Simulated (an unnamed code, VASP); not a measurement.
Two plane-wave programs on BaBe3H6

File INCAR:

```
SYSTEM = BaBe3H6
PREC = Accurate ; ENCUT = 520
EDIFF = 1E-6 ; ISMEAR = 0
SIGMA = 0.1 ; LREAL = Auto
LASPH = .TRUE. ; NELM = 80
ALGO = Normal ; ISIF = 2
LWAVE = .FALSE. ; LCHARG = .FALSE.
GGA = PE ; NBANDS = 38
```

File KPOINTS:

```
Automatic mesh
0
G
  4 6 4
  0 0 0
```

The input POSCAR:

```
BaBe3H6
1.0
    7.2861788900      0.0000000000      0.0000000000
    0.0000000000      3.5012798800      0.0000000000
    0.0000000000      0.0000000000      5.0244842200
Ba Be H
2 6 12
Direct
    0.7500000000      0.0000000000      0.1667000000
    0.2500000000      0.0000000000      0.8333000000
    0.4130875300      0.5000000000      0.2018806100
    0.5869124700      0.5000000000      0.7981193900
    0.9130875300      0.5000000000      0.7981193900
    0.0869124700      0.5000000000      0.2018806100
    0.0000000000      0.0000000000      0.5000000000
    0.5000000000      0.0000000000      0.5000000000
    0.5000000000      0.5000000000      0.0000000000
    0.2500000000      0.5000000000      0.2018806100
    0.4565437600      0.2500000000      0.3509403100
    0.4565437600      0.7500000000      0.3509403100
    0.7500000000      0.5000000000      0.7981193900
    0.5434562400      0.2500000000      0.6490596900
    0.5434562400      0.7500000000      0.6490596900
    0.0000000000      0.5000000000      0.0000000000
    0.9565437600      0.2500000000      0.6490596900
    0.9565437600      0.7500000000      0.6490596900
    0.0434562400      0.2500000000      0.3509403100
    0.0434562400      0.7500000000      0.3509403100
```

Input for the unnamed code:

```yaml
crystal:
  lattice:
    - [7.28617889, 0.0, 0.0]
    - [0.0, 3.50127988, 0.0]
    - [0.0, 0.0, 5.02448422]
  atoms:
    - { symbol: Ba, position: [0.75, 0.0, 0.1667] }
    - { symbol: Ba, position: [0.25, 0.0, 0.8333] }
    - { symbol: Be, position: [0.41308753, 0.5, 0.20188061] }
    - { symbol: Be, position: [0.58691247, 0.5, 0.79811939] }
    - { symbol: Be, position: [0.91308753, 0.5, 0.79811939] }
    - { symbol: Be, position: [0.08691247, 0.5, 0.20188061] }
    - { symbol: Be, position: [0.0, 0.0, 0.5] }
    - { symbol: Be, position: [0.5, 0.0, 0.5] }
    - { symbol: H, position: [0.5, 0.5, 0.0] }
    - { symbol: H, position: [0.25, 0.5, 0.20188061] }
    - { symbol: H, position: [0.45654376, 0.25, 0.35094031] }
    - { symbol: H, position: [0.45654376, 0.75, 0.35094031] }
    - { symbol: H, position: [0.75, 0.5, 0.79811939] }
    - { symbol: H, position: [0.54345624, 0.25, 0.64905969] }
    - { symbol: H, position: [0.54345624, 0.75, 0.64905969] }
    - { symbol: H, position: [0.0, 0.5, 0.0] }
    - { symbol: H, position: [0.95654376, 0.25, 0.64905969] }
    - { symbol: H, position: [0.95654376, 0.75, 0.64905969] }
    - { symbol: H, position: [0.04345624, 0.25, 0.35094031] }
    - { symbol: H, position: [0.04345624, 0.75, 0.35094031] }
basis:
  ecutwfc: 420
kpoints:
  mp_grid: { grid: [4, 6, 4] }
hamiltonian:
  xc: pbe
scf:
  occupations: { method: gaussian, width: 0.1 }
  lower_state_search: "off"
output:
  forces: true
  stress: true
  eigenvalues: true
```

Alike in both runs: task single point; functional PBE; k mesh 4 × 6 × 4; occupations gaussian, width 0.1 eV; no spin polarisation.

```csv
,VASP,unnamed code
version,VASP 6.6.1,unnamed code
potentials or method,"VASP PAW PBE potentials, release 64 (Ba_sv, Be, H)","scalar-relativistic, plane waves, PAW"
plane-wave cutoff (eV),520,420
valence electrons in the cell,44,44
```

VASP gave:

```
gap on the k mesh at the Fermi level (eV) : none
rms of the force components (eV/Å)        : 0.486
```

Problem. What did the unnamed code give for the same quantities?

Solution. gap on the k mesh at the Fermi level (eV): none; rms of the force components (eV/Å): 0.485.

Atom by atom the forces differ by 0.020 eV/Å (rms over components). A gap of «none» marks a metal or a gap that the smearing closes. With one functional, cell and mesh, what is left measures potentials, basis and numerics.

Spin-orbit coupling is off throughout.

Run times:

- unnamed code: 16 s of wall time on 1 thread of an Arm Neoverse V1, started by `dft run input.yaml --threads 1 --pin off --max-ram 2560MiB --backend cpu --events-out ev --progress --plain --runs-dir out`.

Each run was timed once on a host shared with other jobs, which can slow it. A time includes anything else that the run computed. The unnamed code was a development build. These times show the scale of the cost.
